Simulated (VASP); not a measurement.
# SrB (Fm-3m) in VASP: notebook

SrB is run at these levels: PBE; tasks: single point, relaxation of cell and atoms.

Program: VASP 6.6.1. These are calculated values, not measurements. Logs are shortened: lines on timing, memory, paths and dates and some standing lists are left out, and cuts for length are marked.

### 1 The cell of the first run

It takes space group Fm-3m (No. 225, cubic). Conventional cell: a = 5.357 Å, b = 5.357 Å, c = 5.357 Å, α = 90.00°, β = 90.00°, γ = 90.00°. Sr (site symmetry m-3m) has 6 B at 2.68 Å within 3.5 Å. B (site symmetry m-3m) has 6 Sr at 2.68 Å within 3.5 Å.

The cell was generated, and may not be a known phase.

### 2 Single point, PBE

INCAR reads:

```
PREC = Accurate ; ENCUT = 500
EDIFF = 1E-6 ; ISMEAR = 0
SIGMA = 0.1 ; LREAL = False
LASPH = True ; NELM = 120
ALGO = Normal ; ISIF = 2
LWAVE = False ; LCHARG = True
GGA = PE ; LELF = True
LVHAR = True ; NBANDS = 14
GGA_COMPAT = False
```

KPOINTS reads:

```
regular mesh
0
Gamma
  6 6 6
```

POSCAR reads:

```
SrB
1.0
    0.0000000000      2.6783571200      2.6783571200
    2.6783571200      0.0000000000      2.6783571200
    2.6783571200      2.6783571200      0.0000000000
Sr B
1 1
Direct
    0.5000000000      0.5000000000      0.5000000000
    0.0000000000      0.0000000000      0.0000000000
```

Potentials or basis: VASP PAW PBE potentials, release 64 (Sr_sv, B).

Started as:

```
cat potpaw_PBE.64/Sr_sv/POTCAR potpaw_PBE.64/B/POTCAR > POTCAR
mpirun -np 1 vasp_std > vasp.out
```

OUTCAR:

```text
PREC = Accurate
   ENCUT = 500
   EDIFF = 1E-6
   ISMEAR = 0
   LREAL = False
   LASPH = True
   NELM = 120
   ISIF = 2
   GGA = PE

 ion  position               nearest neighbor table
   1  0.500  0.500  0.500-   2 2.68   2 2.68   2 2.68   2 2.68   2 2.68   2 2.68
   2  0.000  0.000  0.000-   1 2.68   1 2.68   1 2.68   1 2.68   1 2.68   1 2.68

  LATTYP: Found a face centered cubic cell.
 ALAT       =     5.3567142400

  Lattice vectors:

 A1 = (   0.0000000000,   2.6783571200,   2.6783571200)
 A2 = (   2.6783571200,   0.0000000000,   2.6783571200)
 A3 = (   2.6783571200,   2.6783571200,   0.0000000000)

Analysis of symmetry for initial positions (statically):
=====================================================================
 Subroutine PRICEL returns:
 Original cell was already a primitive cell.

 Routine SETGRP: Setting up the symmetry group for a
 face centered cubic supercell.

 Subroutine GETGRP returns: Found 48 space group operations
 (whereof 48 operations were pure point group operations)
 out of a pool of 48 trial point group operations.

The static configuration has the point symmetry O_h .

Analysis of symmetry for dynamics (positions and initial velocities):
=====================================================================
 Subroutine PRICEL returns:
 Original cell was already a primitive cell.

 Routine SETGRP: Setting up the symmetry group for a
 face centered cubic supercell.

 Subroutine GETGRP returns: Found 48 space group operations
 (whereof 48 operations were pure point group operations)
 out of a pool of 48 trial point group operations.

The dynamic configuration has the point symmetry O_h .

 Subroutine INISYM returns: Found 48 space group operations
 (whereof 48 operations are pure point group operations),
 and found     1 'primitive' translations

----------------------------------------------------------------------------------------

                                     Primitive cell

  volume of cell :      38.4269

  direct lattice vectors                    reciprocal lattice vectors
     0.000000000  2.678357120  2.678357120    -0.186681603  0.186681603  0.186681603
     2.678357120  0.000000000  2.678357120     0.186681603 -0.186681603  0.186681603
     2.678357120  2.678357120  0.000000000     0.186681603  0.186681603 -0.186681603

  length of vectors
     3.787768964  3.787768964  3.787768964     0.323342021  0.323342021  0.323342021

  position of ions in fractional coordinates (direct lattice)
     0.500000000  0.500000000  0.500000000
     0.000000000  0.000000000  0.000000000

  ion indices of the primitive-cell ions
   primitive index   ion index
                 1           1
                 2           2

----------------------------------------------------------------------------------------

 KPOINTS: regular mesh

Automatic generation of k-mesh.
 Grid dimensions read from file:
 generate k-points for:    6    6    6

 Generating k-lattice:

  Cartesian coordinates                     Fractional coordinates (reciprocal lattice)
    -0.031113600  0.031113600  0.031113600     0.166666667  0.000000000  0.000000000
     0.031113600 -0.031113600  0.031113600     0.000000000  0.166666667  0.000000000
     0.031113600  0.031113600 -0.031113600     0.000000000  0.000000000  0.166666667

  Length of vectors
     0.053890337  0.053890337  0.053890337

  Shift w.r.t. Gamma in fractional coordinates (k-lattice)
     0.000000000  0.000000000  0.000000000

 Subroutine IBZKPT returns following result:
 ===========================================

 Found     16 irreducible k-points:

 Following reciprocal coordinates:
            Coordinates               Weight
  0.000000  0.000000  0.000000      1.000000
  0.166667  0.000000  0.000000      8.000000
  0.333333  0.000000  0.000000      8.000000
  0.500000  0.000000  0.000000      4.000000
  0.166667  0.166667  0.000000      6.000000
  0.333333  0.166667  0.000000     24.000000
[... 8 lines left out ...]
 -0.333333  0.333333  0.166667     24.000000
 -0.333333  0.500000  0.166667     12.000000
   k-points           NKPTS =     16   k-points in BZ     NKDIM =     16   number of bands    NBANDS=     14
   number of dos      NEDOS =    301   number of ions     NIONS =      2
   total plane-waves  NPLWV =  21952
   dimension x,y,z NGX =    28 NGY =   28 NGZ =   28
   dimension x,y,z NGXF=    56 NGYF=   56 NGZF=   56
   ions per type =               1   1
   NGX,Y,Z   is equivalent  to a cutoff of  12.29, 12.29, 12.29 a.u.
   NGXF,Y,Z  is equivalent  to a cutoff of  24.58, 24.58, 24.58 a.u.
 SYSTEM =  unknown system
   PREC   = accura    normal or accurate (medium, high low for compatibility)
   ISTART =      0    job   : 0-new  1-cont  2-samecut
   ICHARG =      2    charge: 1-file 2-atom 10-const
   ISPIN  =      1    spin polarized calculation?
   LNONCOLLINEAR =      F non collinear calculations
   LSORBIT =      F    spin-orbit coupling
   LASPH  =      T    aspherical Exc in radial PAW
   ENCUT  =  500.0 eV  36.75 Ry    6.06 a.u.   6.91  6.91  6.91*2*pi/ulx,y,z
   NELM   =    120;   NELMIN=  2; NELMDL= -5     # of ELM steps
   EDIFF  = 0.1E-05   stopping-criterion for ELM
   LREAL  =      F    real-space projection
   EDIFFG = 0.1E-04   stopping-criterion for IOM
   NSW    =      0    number of steps for IOM
   IBRION =     -1    ionic relax: 0-MD 1-quasi-New 2-CG
   NFREE  =      0    steps in history (QN), initial steepest desc. (CG)
   ISIF   =      2    stress and relaxation
   ISYM   =      2    0-nonsym 1-usesym 2-fastsym
   POTIM  = 0.5000    time-step for ionic-motion
   TEBEG  =    0.0;   TEEND  =   0.0 temperature during run
   PSTRESS=    0.0 pullay stress
   NELECT =      13.0000    total number of electrons
   NUPDOWN=      -1.0000    fix difference up-down
   EMIN   =  10.00;   EMAX   =-10.00  energy-range for DOS
   EFERMI =   0.00;   METHOD = LEGACY
   ISMEAR =     0;   SIGMA  =   0.10  broadening in eV -4-tet -1-fermi 0-gaus
   EFERMI_NEDOS =   21; number of points for ismear=-14 and -15
   IALGO  =     38    algorithm
   IMIX   =      4    mixing-type and parameters
     AMIX     =   0.40;   BMIX     =  1.00
     AMIX_MAG =   1.60;   BMIX_MAG =  1.00
  volume/ion in A,a.u.               =      19.21       129.66
  Fermi-wavevector in a.u.,A,eV,Ry     =   1.140716  2.155640 17.704344  1.301233
  Thomas-Fermi vector in A             =   2.277417
   LORBIT       =      0    0 simple, 1 ext, 2 COOP (PROOUT), +10 PAW based schemes
   GGA     = PE    functional components
   LHFCALC =     F    Hartree Fock is set to
   AEXX    =    0.0000 exact exchange contribution
   IVDW    =     0    specifies the selected vdW correction
   LEPSILON=     F    determine dielectric tensor
   LRPA    =     F    only Hartree local field effects (RPA)
 non-spin polarized calculation
 Gauss-broadening in eV      SIGMA  =   0.10
  energy-cutoff  :      500.00
  volume of cell :       38.43
 maximum number of plane-waves:       983
   NGX = 13   NGY = 13   NGZ = 13

 number of electron      13.0000000 magnetization

 Free energy of the ion-electron system (eV)
  ---------------------------------------------------
  ext. energy  EPLUGINS =         0.00000000
  ---------------------------------------------------
  free energy    TOTEN  =        -5.19253436 eV

  energy without entropy =       -5.16666223  energy(sigma->0) =       -5.17959830

 E-fermi :   3.1848     XC(G=0):  -9.8864

 val. band max:        3.1774192799   @ k =  -0.3333   0.1667   0.0000
 cond. band min:       3.1915585516   @ k =   0.1667   0.1667   0.0000
 fundamental gap:      0.0141392717
 Fermi energy:         3.1848387880

 k-point     1 :       0.0000    0.0000    0.0000
  band No.  band energies     occupation
      1     -30.6619      2.00000
      2     -12.5167      2.00000
      3     -12.5167      2.00000
      4     -12.5167      2.00000
      5      -4.0200      2.00000
      6       5.3952      0.00000
      7       5.3952      0.00000
      8       5.3952      0.00000
      9       6.9902      0.00000
     10       6.9902      0.00000
     11       6.9902      0.00000
     12       8.7862      0.00000
     13       8.7862      0.00000
     14      11.0513      0.00000

 k-point     2 :       0.1667    0.0000    0.0000
  band No.  band energies     occupation
      1     -30.6405      2.00000
      2     -12.7700      2.00000
      3     -12.5350      2.00000
      4     -12.5350      2.00000
      5      -3.4560      2.00000
      6       3.8702      0.00000
      7       4.3698      0.00000
      8       4.3698      0.00000
      9       7.4645      0.00000
     10       7.6625      0.00000
     11       7.6625      0.00000
     12      10.3178      0.00000
     13      10.3178      0.00000
     14      11.8515      0.00000

 k-point     3 :       0.3333    0.0000    0.0000
  band No.  band energies     occupation
      1     -30.5973      2.00000
      2     -13.2240      2.00000
      3     -12.5711      2.00000
      4     -12.5711      2.00000
      5      -2.1447      2.00000
      6       1.7948      2.00000
      7       3.2396      0.43908
      8       3.2396      0.43908
      9       8.2924      0.00000
     10       9.2221      0.00000
     11       9.2221      0.00000
     12      12.2257      0.00000
     13      13.0202      0.00000
     14      13.0202      0.00000
[... 188 lines left out ...]
 k-point    15 :      -0.3333    0.3333    0.1667
  band No.  band energies     occupation
      1     -30.5541      2.00000
      2     -13.1946      2.00000
      3     -12.9413      2.00000
      4     -12.7310      2.00000
      5      -1.8624      2.00000
      6       1.9274      2.00000
      7       3.0609      1.92029
      8       3.2966      0.11403
      9       8.4821      0.00000
     10       8.6050      0.00000
     11      11.4527      0.00000
     12      12.6362      0.00000
     13      13.0024      0.00000
     14      14.7889      0.00000

 k-point    16 :      -0.3333    0.5000    0.1667
  band No.  band energies     occupation
      1     -30.5470      2.00000
      2     -13.1685      2.00000
      3     -12.9318      2.00000
      4     -12.8340      2.00000
      5      -2.2728      2.00000
      6       3.0445      1.95283
      7       3.2241      0.57854
      8       3.2725      0.21513
      9       6.8114      0.00000
     10       9.9661      0.00000
     11      11.5417      0.00000
     12      11.9416      0.00000
     13      13.0639      0.00000
     14      14.9154      0.00000

------------------------ aborting loop because EDIFF is reached ----------------------------------------

  FORCE on cell =-STRESS in cart. coord.  units (eV):
  Direction    XX          YY          ZZ          XY          YZ          ZX
  --------------------------------------------------------------------------------------
  -------------------------------------------------------------------------------------
  Total        4.9365686      4.9365686      4.9365686     -0.0000000      0.0000000     -0.0000000
  in kB      205.8260372    205.8260372    205.8260372     -0.0000000      0.0000000     -0.0000000
  external PRESSURE =     205.8260372 kB  Pullay stress =       0.0000000 kB

 VOLUME and BASIS-vectors are now :
 -----------------------------------------------------------------------------
  energy-cutoff  :      500.00
  volume of cell :       38.43
      direct lattice vectors                 reciprocal lattice vectors
     0.000000000  2.678357120  2.678357120    -0.186681603  0.186681603  0.186681603
     2.678357120  0.000000000  2.678357120     0.186681603 -0.186681603  0.186681603
     2.678357120  2.678357120  0.000000000     0.186681603  0.186681603 -0.186681603

 POSITION                                       TOTAL-FORCE (eV/Angst)
 -----------------------------------------------------------------------------------
      2.67836      2.67836      2.67836        -0.000000     -0.000000     -0.000000
      0.00000      0.00000      0.00000         0.000000      0.000000      0.000000
 -----------------------------------------------------------------------------------
    total drift:                                0.000000      0.000000      0.000000

  FREE ENERGIE OF THE ION-ELECTRON SYSTEM (eV)
  ---------------------------------------------------
  free  energy   TOTEN  =        -5.1925343569 eV

  energy  without entropy=       -5.1666622343  energy(sigma->0) =       -5.17959830
```

Wall time 8.8 s (1 thread of Intel Xeon Platinum 8375C at 2.90GHz (Ice Lake), shared host); peak memory 0.16 GiB.

Results:

```yaml
Free_energy: -5.1925 eV
Pressure: 20.6 GPa
Band_gap_on_the_k_mesh: zero (an odd number of electrons rules out a gap without spin polarisation)
```

Levels at points of the mesh, in eV from the Fermi level:
```tsv
k point	band 4	band 5	band 6	band 7	band 8	band 9
(0.00, 0.00, 0.00)	-15.70	-7.20	2.21	2.21	2.21	3.81
(0.50, 0.00, 0.00)	-15.77	-4.25	-2.67	-0.36	-0.36	6.61
(0.50, 0.50, 0.00)	-15.99	-5.92	-0.09	0.98	1.53	1.53
```

Caveat: the cell stands under pressure; an odd number of electrons without spin polarisation forces a metal; a magnetic or distorted state may lie lower.

[end of part 1 of 2]

The gap in the log of VASP goes by the Fermi energy; the results here count the filled bands.